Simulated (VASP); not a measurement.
**In3GaAs4: single point with r2SCAN**

Crystal: In3GaAs4.

```
Ga As In
1.0
    -2.99978    2.99978    5.99045
     2.99978   -2.99978    5.99045
     2.99978    2.99978   -5.99045
Ga As In
1 4 3
Cartesian
  0.0000 0.0000 0.0000
  1.4224 1.4224 1.4368
  1.5774 -1.5774 4.5537
  1.5774 1.5774 7.4272
  -1.5774 1.5774 4.5537
  0.0000 2.9998 2.9952
  0.0000 0.0000 5.9905
  2.9998 0.0000 2.9952
```

```yaml
Program: VASP 6.6.1
Task: single point
Functional: r2SCAN
Potentials_or_basis: VASP PAW PBE potentials, release 64 (Ga_d, As, In_d)
Cutoff: 520 eV
k_mesh: 6 × 6 × 6
Occupations: fermi-dirac, width 0.02 eV
Spin: no spin polarisation
Dipole_correction: no
Further_INCAR_settings: ALGO = Normal; EDIFF = 1e-07; NBANDS = 46
```

* Pressure: 0.0 GPa
* Band gap on the k mesh: 0.22 eV

Forces in eV/Å, atoms in the order of the input:
```
Ga   0.000  0.000  0.000
As   0.002  0.002  0.000
As  -0.002  0.002  0.000
As  -0.002 -0.002  0.000
As   0.002 -0.002  0.000
In   0.000  0.000  0.000
In   0.000  0.000  0.000
In   0.000  0.000  0.000
```

Levels at points of the mesh, in eV from the valence-band top:
| k point | band 32 | band 33 | band 34 | band 35 | band 36 | band 37 | band 38 | band 39 | band 40 | band 41 |
| --- | --- | --- | --- | --- | --- | --- | --- | --- | --- | --- |
| (0.00, 0.00, 0.00) | -2.35 | -2.35 | -0.03 | 0.00 | 0.00 | 0.22 | 1.84 | 2.22 | 4.15 | 4.15 |
| (0.50, 0.00, 0.00) | -1.99 | -1.94 | -1.89 | -1.15 | -1.05 | 2.95 | 3.31 | 3.31 | 3.63 | 3.67 |
| (0.50, 0.50, 0.00) | -1.16 | -1.04 | -0.97 | -0.93 | -0.83 | 1.12 | 1.37 | 2.64 | 3.19 | 4.72 |
| (0.50, 0.50, 0.50) | -2.29 | -1.58 | -1.58 | -1.33 | -1.33 | 1.87 | 1.87 | 2.18 | 2.29 | 2.47 |

Wall time 38 min on 1 thread of Oxide Virtual Turin-like Processor (shared host), peak memory 0.61 GiB.

Caveat: semilocal functionals underestimate gaps, and a narrow one can read as zero; the PAW data sets were made with another functional, which shifts forces and pressure a little; spin-orbit coupling is left out, which moves the levels of the heavy elements.
